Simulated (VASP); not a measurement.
Here is a VASP 6.6.1 calculation.

File INCAR:

```
SYSTEM = I
PREC = Accurate
ENCUT = 520
EDIFF = 1E-8
ISMEAR = -1
SIGMA = 0.08
LREAL = .FALSE.
LASPH = .TRUE.
NELM = 80
ALGO = Normal
ISIF = 2
LWAVE = .FALSE.
LCHARG = .FALSE.
GGA = PE
LEFG = .TRUE.
NBANDS = 10
```

Contents of KPOINTS:

```
regular mesh
0
G
  14 14 14
  0 0 0
```

Contents of POSCAR:

```
I
1.0
    0.0000000000      2.5479550714      2.5479550714
    2.5479550714      0.0000000000      2.5479550714
    2.5479550714      2.5479550714      0.0000000000
I
1
Direct
    0.0000000000      0.0000000000      0.0000000000
```

Potentials or basis: VASP PAW PBE potentials, release 64 (I).

Launch:

```sh
$ cat potpaw_PBE.64/I/POTCAR > POTCAR
$ mpirun -np 1 vasp_std > vasp.out
```

(1) What does it give for the pressure?

Answers

(1) 1.7 GPa.

Caveat: without QUAD_EFG the Cq values of the log hold for a quadrupole moment of 1 mb, not for the nuclei; an odd number of electrons without spin polarisation forces a metal; a magnetic or distorted state may lie lower.

Timing: the VASP run behind this needed 34 s of wall time on one MPI rank of Intel Xeon Platinum 8375C (Ice Lake). The host was shared with other jobs.
